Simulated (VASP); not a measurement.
# HfS2 (P-3m1) in VASP: further runs

The runs below take HfS2 through single point, with PBE.

Program: VASP 6.6.1. These are calculated values, not measurements. Logs are shortened: lines on timing, memory, paths and dates and some standing lists are left out, and cuts for length are marked.

### Step 1. The cell of the first run

The structure is trigonal, space group P-3m1 (No. 164). The conventional cell has a = 3.750 Å, b = 3.750 Å, c = 6.842 Å, α = 90.00°, β = 90.00°, γ = 120.00°. Hf (site symmetry -3m) has 6 S at 2.60 Å within 3.4 Å. S (site symmetry 3m) has 3 Hf at 2.60 Å within 3.4 Å.

### Step 2. Single point, PBE (atoms displaced along a vibrational mode, the cell strained)

INCAR

```
SYSTEM = HfS2
PREC = Accurate
ENCUT = 500
EDIFF = 1E-6
ISMEAR = 0
SIGMA = 0.05
LREAL = .FALSE.
LASPH = .TRUE.
NELM = 120
ALGO = Normal
ISIF = 2
LWAVE = .FALSE.
LCHARG = .FALSE.
GGA = PE
NBANDS = 18
GGA_COMPAT = .FALSE.
```

KPOINTS

```
regular mesh
0
G
  9 9 4
  0 0 0
```

POSCAR

```
HfS2
1.0
    3.7496835095      0.0000000000      0.0000000000
   -1.8748417548      3.2473211754      0.0000000000
    0.0000000000      0.0000000000      6.8420286659
Hf S
1 2
Direct
    0.0000000000      0.0000000000      0.0000000000
    0.6666666667      0.3333333333      0.7886160202
    0.3333333333      0.6666666667      0.2113839798
```

Potentials or basis: VASP PAW PBE potentials, release 64 (Hf_pv, S).

On the command line:

```sh
cat potpaw_PBE.64/Hf_pv/POTCAR potpaw_PBE.64/S/POTCAR > POTCAR
mpirun -np 1 vasp_std > vasp.out
```

OUTCAR:

```text
SYSTEM = HfS2
   PREC = Accurate
   ENCUT = 500
   EDIFF = 1E-6
   ISMEAR = 0
   LREAL = .FALSE.
   LASPH = .TRUE.
   NELM = 120
   ISIF = 2
   GGA = PE

 ion  position               nearest neighbor table
   1  0.000  0.000  0.000-   2 2.60   3 2.60   2 2.60   3 2.60   2 2.60   3 2.60
   2  0.667  0.333  0.789-   1 2.60   1 2.60   1 2.60
   3  0.333  0.667  0.211-   1 2.60   1 2.60   1 2.60

  LATTYP: Found a hexagonal cell.
 ALAT       =     3.7496835095
 C/A-ratio  =     1.8246949772

  Lattice vectors:

 A1 = (   3.7496835095,   0.0000000000,   0.0000000000)
 A2 = (  -1.8748417548,   3.2473211754,   0.0000000000)
 A3 = (   0.0000000000,   0.0000000000,   6.8420286659)

Analysis of symmetry for initial positions (statically):
=====================================================================
 Subroutine PRICEL returns:
 Original cell was already a primitive cell.

 Routine SETGRP: Setting up the symmetry group for a
 hexagonal supercell.

 Subroutine GETGRP returns: Found 12 space group operations
 (whereof 12 operations were pure point group operations)
 out of a pool of 24 trial point group operations.

The static configuration has the point symmetry D_3d.

Analysis of symmetry for dynamics (positions and initial velocities):
=====================================================================
 Subroutine PRICEL returns:
 Original cell was already a primitive cell.

 Routine SETGRP: Setting up the symmetry group for a
 hexagonal supercell.

 Subroutine GETGRP returns: Found 12 space group operations
 (whereof 12 operations were pure point group operations)
 out of a pool of 24 trial point group operations.

The dynamic configuration has the point symmetry D_3d.

 Subroutine INISYM returns: Found 12 space group operations
 (whereof 12 operations are pure point group operations),
 and found     1 'primitive' translations

----------------------------------------------------------------------------------------

                                     Primitive cell

  volume of cell :      83.3115

  direct lattice vectors                    reciprocal lattice vectors
     3.749683510  0.000000000  0.000000000     0.266689175  0.153973067  0.000000000
    -1.874841755  3.247321175  0.000000000     0.000000000  0.307946133  0.000000000
     0.000000000  0.000000000  6.842028666     0.000000000  0.000000000  0.146155482

  length of vectors
     3.749683510  3.749683510  6.842028666     0.307946133  0.307946133  0.146155482

  position of ions in fractional coordinates (direct lattice)
     0.000000000  0.000000000  0.000000000
     0.666666667  0.333333333  0.788616020
     0.333333333  0.666666667  0.211383980

  ion indices of the primitive-cell ions
   primitive index   ion index
                 1           1
                 2           2
                 3           3

----------------------------------------------------------------------------------------

 KPOINTS: regular mesh

Automatic generation of k-mesh.
 Grid dimensions read from file:
 generate k-points for:    9    9    4

 Generating k-lattice:

  Cartesian coordinates                     Fractional coordinates (reciprocal lattice)
     0.029632131  0.017108119  0.000000000     0.111111111  0.000000000  0.000000000
     0.000000000  0.034216237  0.000000000     0.000000000  0.111111111  0.000000000
     0.000000000  0.000000000  0.036538871     0.000000000  0.000000000  0.250000000

  Length of vectors
     0.034216237  0.034216237  0.036538871

  Shift w.r.t. Gamma in fractional coordinates (k-lattice)
     0.000000000  0.000000000  0.000000000

 Subroutine IBZKPT returns following result:
 ===========================================

 Found     43 irreducible k-points:

 Following reciprocal coordinates:
            Coordinates               Weight
  0.000000  0.000000  0.000000      1.000000
  0.111111 -0.000000  0.000000      6.000000
  0.222222  0.000000  0.000000      6.000000
  0.333333  0.000000  0.000000      6.000000
  0.444444  0.000000  0.000000      6.000000
  0.111111  0.111111  0.000000      6.000000
[... 16 lines left out ...]
  0.222222  0.111111  0.250000     12.000000
 -0.111111  0.333333  0.250000     12.000000
 [... further k-points ...]
   k-points           NKPTS =     43   k-points in BZ     NKDIM =     43   number of bands    NBANDS=     18
   number of dos      NEDOS =    301   number of ions     NIONS =      3
   total plane-waves  NPLWV =  39200
   dimension x,y,z NGX =    28 NGY =   28 NGZ =   50
   dimension x,y,z NGXF=    56 NGYF=   56 NGZF=  100
   ions per type =               1   2
   NGX,Y,Z   is equivalent  to a cutoff of  12.41, 12.41, 12.15 a.u.
   NGXF,Y,Z  is equivalent  to a cutoff of  24.83, 24.83, 24.30 a.u.
 SYSTEM =  HfS2
   PREC   = accura    normal or accurate (medium, high low for compatibility)
   ISTART =      0    job   : 0-new  1-cont  2-samecut
   ICHARG =      2    charge: 1-file 2-atom 10-const
   ISPIN  =      1    spin polarized calculation?
   LNONCOLLINEAR =      F non collinear calculations
   LSORBIT =      F    spin-orbit coupling
   LASPH  =      T    aspherical Exc in radial PAW
   ENCUT  =  500.0 eV  36.75 Ry    6.06 a.u.   6.84  6.84 12.47*2*pi/ulx,y,z
   NELM   =    120;   NELMIN=  2; NELMDL= -5     # of ELM steps
   EDIFF  = 0.1E-05   stopping-criterion for ELM
   LREAL  =      F    real-space projection
   EDIFFG = 0.1E-04   stopping-criterion for IOM
   NSW    =      0    number of steps for IOM
   IBRION =     -1    ionic relax: 0-MD 1-quasi-New 2-CG
   NFREE  =      0    steps in history (QN), initial steepest desc. (CG)
   ISIF   =      2    stress and relaxation
   ISYM   =      2    0-nonsym 1-usesym 2-fastsym
   POTIM  = 0.5000    time-step for ionic-motion
   TEBEG  =    0.0;   TEEND  =   0.0 temperature during run
   PSTRESS=    0.0 pullay stress
   NELECT =      22.0000    total number of electrons
   NUPDOWN=      -1.0000    fix difference up-down
   EMIN   =  10.00;   EMAX   =-10.00  energy-range for DOS
   EFERMI =   0.00;   METHOD = LEGACY
   ISMEAR =     0;   SIGMA  =   0.05  broadening in eV -4-tet -1-fermi 0-gaus
   EFERMI_NEDOS =   21; number of points for ismear=-14 and -15
   IALGO  =     38    algorithm
   IMIX   =      4    mixing-type and parameters
     AMIX     =   0.40;   BMIX     =  1.00
     AMIX_MAG =   1.60;   BMIX_MAG =  1.00
  volume/ion in A,a.u.               =      27.77       187.40
  Fermi-wavevector in a.u.,A,eV,Ry     =   1.050302  1.984783 15.009050  1.103134
  Thomas-Fermi vector in A             =   2.185299
   LORBIT       =      0    0 simple, 1 ext, 2 COOP (PROOUT), +10 PAW based schemes
   GGA     = PE    functional components
   LHFCALC =     F    Hartree Fock is set to
   AEXX    =    0.0000 exact exchange contribution
   IVDW    =     0    specifies the selected vdW correction
   LEPSILON=     F    determine dielectric tensor
   LRPA    =     F    only Hartree local field effects (RPA)
 non-spin polarized calculation
 Gauss-broadening in eV      SIGMA  =   0.05
  energy-cutoff  :      500.00
  volume of cell :       83.31
 maximum number of plane-waves:      2140
   NGX = 13   NGY = 13   NGZ = 25

 number of electron      22.0000000 magnetization

 Free energy of the ion-electron system (eV)
  ---------------------------------------------------
  ext. energy  EPLUGINS =         0.00000000
  ---------------------------------------------------
  free energy    TOTEN  =       -22.85041697 eV

  energy without entropy =      -22.85041697  energy(sigma->0) =      -22.85041697

 E-fermi :   1.4858     XC(G=0):  -8.4306

 val. band max:        1.2496672099   @ k =   0.0000   0.0000   0.0000
 cond. band min:       2.7086458390   @ k =   0.4444   0.0000   0.5000
 fundamental gap:      1.4589786291
 Fermi energy:         1.4857560150

 k-point     1 :       0.0000    0.0000    0.0000
  band No.  band energies     occupation
      1     -29.5785      2.00000
      2     -29.4794      2.00000
      3     -29.4794      2.00000
      4     -11.1706      2.00000
      5      -9.8664      2.00000
      6      -2.5489      2.00000
[... 10 lines left out ...]
     17       6.7916      0.00000
     18       7.2660      0.00000

 k-point     2 :       0.1111   -0.0000    0.0000
  band No.  band energies     occupation
      1     -29.5757      2.00000
      2     -29.4946      2.00000
      3     -29.4829      2.00000
      4     -11.0501      2.00000
      5      -9.8785      2.00000
      6      -2.4102      2.00000
[... 10 lines left out ...]
     17       6.8313      0.00000
     18       8.1443      0.00000

 k-point     3 :       0.2222    0.0000    0.0000
  band No.  band energies     occupation
      1     -29.5688      2.00000
      2     -29.5327      2.00000
      3     -29.4917      2.00000
      4     -10.7298      2.00000
      5      -9.9068      2.00000
      6      -2.1042      2.00000
[... 10 lines left out ...]
     17       7.9816      0.00000
     18       8.8904      0.00000

 k-point     4 :       0.3333    0.0000    0.0000
  band No.  band energies     occupation
      1     -29.5764      2.00000
      2     -29.5600      2.00000
      3     -29.5016      2.00000
      4     -10.3490      2.00000
      5      -9.9139      2.00000
      6      -2.4113      2.00000
[... 375 lines left out ...]
      4     -10.8121      2.00000
      5      -9.9236      2.00000
      6      -2.0655      2.00000
[... 10 lines left out ...]
     17       8.1506      0.00000
     18       9.1021      0.00000

 k-point    23 :       0.2222    0.1111    0.2500
  band No.  band energies     occupation
      1     -29.5637      2.00000
      2     -29.5570      2.00000
      3     -29.5029      2.00000
      4     -10.4498      2.00000
      5      -9.9461      2.00000
      6      -2.0059      2.00000
[... 10 lines left out ...]
     17       8.8001      0.00000
     18       9.0070      0.00000

 k-point    24 :      -0.1111    0.3333    0.2500
  band No.  band energies     occupation
      1     -29.5637      2.00000
      2     -29.5570      2.00000
      3     -29.5029      2.00000
      4     -10.4563      2.00000
      5      -9.9375      2.00000
      6      -2.0994      2.00000
[... 10 lines left out ...]
     17       8.6657      0.00000
     18       9.3348      0.00000

 [... further k-points ...]

------------------------ aborting loop because EDIFF is reached ----------------------------------------

  FORCE on cell =-STRESS in cart. coord.  units (eV):
  Direction    XX          YY          ZZ          XY          YZ          ZX
  --------------------------------------------------------------------------------------
  -------------------------------------------------------------------------------------
  Total       -2.7845102     -2.7845102     -1.5572872      0.0000000      0.0000000     -0.0000000
  in kB      -53.5494041    -53.5494041    -29.9484634      0.0000000      0.0000000     -0.0000000
  external PRESSURE =     -45.6824239 kB  Pullay stress =       0.0000000 kB

 VOLUME and BASIS-vectors are now :
 -----------------------------------------------------------------------------
  energy-cutoff  :      500.00
  volume of cell :       83.31
      direct lattice vectors                 reciprocal lattice vectors
     3.749683510  0.000000000  0.000000000     0.266689175  0.153973067  0.000000000
    -1.874841755  3.247321175  0.000000000     0.000000000  0.307946133  0.000000000
     0.000000000  0.000000000  6.842028666     0.000000000  0.000000000  0.146155482

 POSITION                                       TOTAL-FORCE (eV/Angst)
 -----------------------------------------------------------------------------------
      0.00000      0.00000      0.00000         0.000000      0.000000      0.000000
      1.87484      1.08244      5.39573         0.000000     -0.000000      0.532197
     -0.00000      2.16488      1.44630        -0.000000      0.000000     -0.532197
 -----------------------------------------------------------------------------------
    total drift:                               -0.000000      0.000000      0.000000

  FREE ENERGIE OF THE ION-ELECTRON SYSTEM (eV)
  ---------------------------------------------------
  free  energy   TOTEN  =       -22.8504169650 eV

  energy  without entropy=      -22.8504169650  energy(sigma->0) =      -22.85041697
```

Run time: 22 s. Hardware: 1 thread of Intel Xeon 6975P-C (Granite Rapids), shared host; peak memory 0.21 GiB.

Results:

* Free energy: -22.8504 eV
* Pressure: -4.6 GPa
* Largest force: 0.532 eV/Å
* Band gap on the k mesh: 1.46 eV (least direct gap 2.07 eV)

Forces on the atoms (eV/Å):
```
Hf   0.000  0.000  0.000
S    0.000  0.000  0.532
S    0.000  0.000 -0.532
```

Caveat: the cell differs from its parent crystal (atoms displaced along a vibrational mode, the cell strained); the cell stands under tension; spin-orbit coupling is left out, which moves the levels of the heavy elements; an odd mesh through Γ misses points on the zone boundary, where band edges can lie; this functional lacks dispersion, which binds the layers, so the pressure and a relaxed spacing across them are unreliable.

(Continued in part 2 of 2.)
